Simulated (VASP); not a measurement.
The system is MnS.

```
Mn S
1.0
     0.00000    2.60450    2.60450
     2.60450    0.00000    2.60450
     2.60450    2.60450    0.00000
Mn S
1 1
Direct
  0.00000 0.00000 0.00000
  0.50000 0.50000 0.50000
```

Base run:

```yaml
Program: VASP 6.6.1
Functional: PBE
Potentials_or_basis: VASP PAW PBE potentials, release 64 (Mn_pv, S)
Cutoff: 520 eV
k_mesh: 12 × 12 × 12
Occupations: gaussian, width 0.1 eV
Spin: collinear spin, ferromagnetic start
Starting_moments: "[4.0, 0.0] μB"
```

Its results: pressure -2.9 GPa; net moment 4.71 μB per cell; site moments Mn +4.26; S +0.11 μB.

The run is repeated on the same cell with these changes: hubbard terms from none to Mn d U = 2.0 eV. What comes out?

Pressure 2.3 GPa; net moment 4.98 μB per cell; site moments Mn +4.50; S +0.12 μB.

Caveats: a cell with one magnetic atom can't hold antiferromagnetic order, which such compounds often take.

Wall time of the runs with 2 atoms in the input: PBE single point, 59 s; PBE+U single point, 67 s. They ran on one MPI rank of Intel Xeon Platinum 8488C (Sapphire Rapids). The times give a sense of scale, and aren't a controlled comparison. The hosts were shared, so the times are rough.
